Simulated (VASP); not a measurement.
A run of VASP 6.6.1 is set up as follows.

The input INCAR:

```
SYSTEM = Mn
ALGO = Normal
EDIFF = 1E-6
ENCUT = 500
GGA = RE
GGA_COMPAT = .False.
ISIF = 2
ISMEAR = -1
ISPIN = 2
LASPH = .True.
LCHARG = .False.
LMAXMIX = 4
LORBIT = 11
LREAL = .False.
LWAVE = .False.
MAGMOM = 0.55
NBANDS = 16
NELM = 200
PREC = Accurate
SIGMA = 0.05
```

Contents of KPOINTS:

```
k-points
0
Gamma
  15 15 15
  0 0 0
```

POSCAR

```
Mn
1.0
    2.3027118846      0.0000000000      0.0000000000
    0.0000000000      2.3027118846      0.0000000000
    0.0000000000      0.0000000000      2.3027118846
Mn
1
Direct
    0.0000000000      0.0000000000      0.0000000000
```

Potentials or basis: VASP PAW PBE potentials, release 64 (Mn_pv).

Launch:

```bash
$ cat potpaw_PBE.64/Mn_pv/POTCAR > POTCAR
$ mpirun -np 1 vasp_std > vasp.out
```

**Question.** What does it give for the net moment?

**Answer.** 0.60 μB per cell.

**Question.** What does it give for the site moments?

**Answer.** Mn +0.60 μB.

**Question.** Estimate the pressure.

**Answer.** 0.2 GPa.

Caveat: the PAW data sets were made with another functional, which shifts forces and pressure a little.

Time and hardware: the revPBE single point behind this took 35 s of wall time on one MPI rank of Intel Xeon 8481C. The host was shared, so the time is rough.
